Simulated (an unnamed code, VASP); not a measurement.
# Two plane-wave programs on Mg12As7S

File INCAR:

```
SYSTEM = Mg12As7S
PREC = Accurate ; ENCUT = 520
EDIFF = 1E-8 ; ISMEAR = -1
SIGMA = 0.01 ; LREAL = Auto
LASPH = .True. ; NELM = 150
ALGO = Normal ; ISIF = 2
LWAVE = .False. ; LCHARG = .False.
ISPIN = 2 ; MAGMOM = 0 0 0 0 0 0 0 0 0 0 0 0 1 0 0 0 0 0 0 0
LORBIT = 11 ; GGA = PE
LEFG = .True. ; NBANDS = 52
```

Contents of KPOINTS:

```
Automatic mesh
0
Gamma
  3 3 3
  0 0 0
```

File POSCAR:

```
Mg12As7S
1.0
    0.0000000000      6.1000000000      6.1000000000
    6.1000000000      0.0000000000      6.1000000000
    6.1000000000      6.1000000000      0.0000000000
Mg S As
12 1 7
Direct
    0.5000000000      0.0000000000      0.0000000000
    0.0000000000      0.5000000000      0.5000000000
    0.2500000000      0.7500000000      0.2500000000
    0.7500000000      0.2500000000      0.7500000000
    0.0000000000      0.5000000000      0.0000000000
    0.5000000000      0.0000000000      0.5000000000
    0.2500000000      0.2500000000      0.7500000000
    0.7500000000      0.7500000000      0.2500000000
    0.7500000000      0.2500000000      0.2500000000
    0.2500000000      0.7500000000      0.7500000000
    0.0000000000      0.0000000000      0.5000000000
    0.5000000000      0.5000000000      0.0000000000
    0.1250000000      0.1250000000      0.1250000000
    0.6250000000      0.6250000000      0.6250000000
    0.6250000000      0.1250000000      0.1250000000
    0.1250000000      0.6250000000      0.6250000000
    0.1250000000      0.1250000000      0.6250000000
    0.6250000000      0.6250000000      0.1250000000
    0.1250000000      0.6250000000      0.1250000000
    0.6250000000      0.1250000000      0.6250000000
```

Input for the unnamed code:

```yaml
crystal:
  lattice:
    - [0.0, 6.1, 6.1]
    - [6.1, 0.0, 6.1]
    - [6.1, 6.1, 0.0]
  atoms:
    - { symbol: Mg, position: [0.5, 0.0, 0.0] }
    - { symbol: Mg, position: [0.0, 0.5, 0.5] }
    - { symbol: Mg, position: [0.25, 0.75, 0.25] }
    - { symbol: Mg, position: [0.75, 0.25, 0.75] }
    - { symbol: Mg, position: [0.0, 0.5, 0.0] }
    - { symbol: Mg, position: [0.5, 0.0, 0.5] }
    - { symbol: Mg, position: [0.25, 0.25, 0.75] }
    - { symbol: Mg, position: [0.75, 0.75, 0.25] }
    - { symbol: Mg, position: [0.75, 0.25, 0.25] }
    - { symbol: Mg, position: [0.25, 0.75, 0.75] }
    - { symbol: Mg, position: [0.0, 0.0, 0.5] }
    - { symbol: Mg, position: [0.5, 0.5, 0.0] }
    - { symbol: S, position: [0.125, 0.125, 0.125], spin: 1.0 }
    - { symbol: As, position: [0.625, 0.625, 0.625] }
    - { symbol: As, position: [0.625, 0.125, 0.125] }
    - { symbol: As, position: [0.125, 0.625, 0.625] }
    - { symbol: As, position: [0.125, 0.125, 0.625] }
    - { symbol: As, position: [0.625, 0.625, 0.125] }
    - { symbol: As, position: [0.125, 0.625, 0.125] }
    - { symbol: As, position: [0.625, 0.125, 0.625] }
magnetization:
  spin_polarized: true
kpoints:
  mp_grid: { grid: [3, 3, 3] }
scf:
  occupations: { method: fermi_dirac, width: 0.01 }
hamiltonian:
  xc: pbe
  pseudopotentials: { kind: paw }
output:
  forces: true
  stress: true
  populations: true
  efg:
    quadrupole_moments_barn: { Mg: 0.1994, S: -0.0694, As: 0.311 }
    contact_densities: true
```

Alike in both runs: task electric field gradients; functional PBE; k mesh 3 × 3 × 3; occupations fermi-dirac, width 0.01 eV; collinear spin.

```csv
,VASP,unnamed code
version,VASP 6.6.1,unnamed code
potentials or method,"VASP PAW PBE potentials, release 64 (Mg, S, As)","plane-wave PAW, scalar-relativistic"
plane-wave cutoff (eV),520,420
valence electrons in the cell,65,231
```

The unnamed code gave:

| Quantity | Value |
| --- | --- |
| pressure (GPa) | 2.8 |
| traceless stress, the component that is largest in VASP (GPa) | -0.26 |
| rms of the force components (eV/Å) | 0.033 |
| net moment per atom (μB) | 0.00 |
| size of Vzz on the site where it differs most (V/Å²) | 142.9 |

Problem. Which values does VASP return?

Solution. Pressure (GPa): 2.8; traceless stress, the component that is largest in VASP (GPa): -0.25; rms of the force components (eV/Å): 0.032; net moment per atom (μB): 0.00; size of Vzz on the site where it differs most (V/Å²): 131.7.

Atom by atom the forces differ by 0.002 eV/Å (rms over components). VASP's potentials hold 65 valence electrons a cell and the unnamed code's 231, so a difference there can come from the potentials and not from the codes. The unnamed code's warnings: seeded moment not kept.

How long it took:

|  | unnamed code | VASP |
| --- | --- | --- |
| wall time | 97 s | not given |
| run on | 1 thread | 1 core |
| processor | not recorded | AMD EPYC 9R45 (Zen 5) |
| launch command | `dft run input.yaml --threads 1 --pin off --max-ram 3072MiB --backend cpu --events-out ev --progress --plain --runs-dir out` | `mpirun -np 1 vasp_std > vasp.out` |

Each run was timed once on a shared host, so it is rough. A run may also have computed things that aren't shown. The unnamed code was a development build. These times show the scale of the cost.
